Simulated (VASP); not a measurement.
**TaSb (NiAs type): single point with PBE**

Crystal: TaSb (NiAs type).

```
Ta Sb
1.0
     3.02573    0.00000    0.00000
    -1.51286    2.62036    0.00000
     0.00000    0.00000    7.86336
Ta Sb
2 2
Direct
  0.00000 0.00000 0.00000
  0.00000 0.00000 0.50000
  0.33333 0.66667 0.25000
  0.66667 0.33333 0.75000
```

| Item | Value |
| --- | --- |
| Program | VASP 6.6.1 |
| Task | single point |
| Functional | PBE |
| Potentials or basis | VASP PAW PBE potentials, release 64 (Ta_pv, Sb) |
| Cutoff | 520 eV |
| k mesh | 10 × 10 × 6 |
| Occupations | fermi-dirac, width 0.05 eV |
| Spin | no spin polarisation |
| Dipole correction | no |
| Further INCAR settings | ALGO = Normal; EDIFF = 1e-06; NBANDS = 24 |

- Pressure: 71.4 GPa
- Band gap on the k mesh: zero (bands 16 and 17 overlap by 0.61 eV)

Levels at points of the mesh, in eV from the Fermi level:
```
           k point  band 12  band 13  band 14  band 15  band 16  band 17  band 18  band 19  band 20  band 21
(0.00, 0.00, 0.00)    -1.65    -1.20    -1.20    -0.20    -0.20     1.09     1.09     1.82     1.82     5.67
(0.50, 0.00, 0.00)    -3.82    -3.64    -2.69    -2.34     0.04     0.92     1.31     4.39     4.42     4.94
(0.00, 0.00, 0.50)    -2.24    -0.73    -0.73    -0.73    -0.73     1.34     1.34     1.34     1.34     7.49
(0.50, 0.00, 0.50)    -4.66    -3.14    -3.14    -1.44    -1.44     1.44     1.44     4.83     4.83     4.89
```

Wall time 54 s on 1 thread of Intel(R) Xeon(R) Processor (Emerald Rapids), with other jobs on the host, peak memory 0.23 GiB.

Caveat: the cell stands under pressure; spin-orbit coupling is left out, which moves the levels of the heavy elements.
